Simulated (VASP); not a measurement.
WS: relaxation of the atoms with PBE

The system is WS, a slab with vacuum.

```
W S
1.0
     3.18352    0.00000    0.00000
    -1.59176    2.75701    0.00000
     0.00000    0.00000   31.95058
W S
2 2
Direct
  0.33333 0.66667 0.23474
  0.33333 0.66667 0.76526
  0.66667 0.33333 0.28355
  0.66667 0.33333 0.71645
```

```
Program                : VASP 6.6.1
Task                   : relaxation of the atoms
Functional             : PBE
Potentials or basis    : VASP PAW PBE potentials, release 64 (W_sv, S)
Cutoff                 : 520 eV
k mesh                 : 10 × 10 × 1
Occupations            : fermi-dirac, width 0.05 eV
Spin                   : no spin polarisation
Dipole correction      : no
Further INCAR settings : ALGO = Normal; EDIFF = 1e-06; IBRION = 2; EDIFFG = -0.02; NSW = 80
```

- Energy gained by relaxing: 3.6 meV/atom
- Ionic steps: 3
- Band gap on the k mesh: 0.22 eV (least direct gap 0.72 eV)

Step by step:
```csv
step,energy change (eV),largest force (eV/Å),pressure (GPa)
1,0.0000,0.4962,-4.44
2,-0.0074,0.3521,-3.52
3,-0.0142,0.0013,-3.90
```

Final structure:
```
W S
1.0
     3.18352    0.00000    0.00000
    -1.59176    2.75701    0.00000
     0.00000    0.00000   31.95058
W S
2 2
Direct
  0.33333 0.66667 0.23518
  0.33333 0.66667 0.76482
  0.66667 0.33333 0.28310
  0.66667 0.33333 0.71690
```

Levels at points of the mesh, in eV from the valence-band top:
```csv
k point,band 16,band 17,band 18,band 19,band 20,band 21,band 22,band 23,band 24
"(0.00, 0.00, 0.00)",-2.63,-0.72,-0.72,-0.39,-0.39,0.40,0.40,0.40,0.40
"(0.50, 0.00, 0.00)",-3.06,-1.41,-1.41,0.00,0.00,1.57,1.57,2.73,2.73
```

Run time: 4.8 min on 1 thread of Oxide Virtual Turin-like Processor (shared host), peak memory 0.38 GiB.

Caveat: spin-orbit coupling is left out, which moves the levels of the heavy elements.
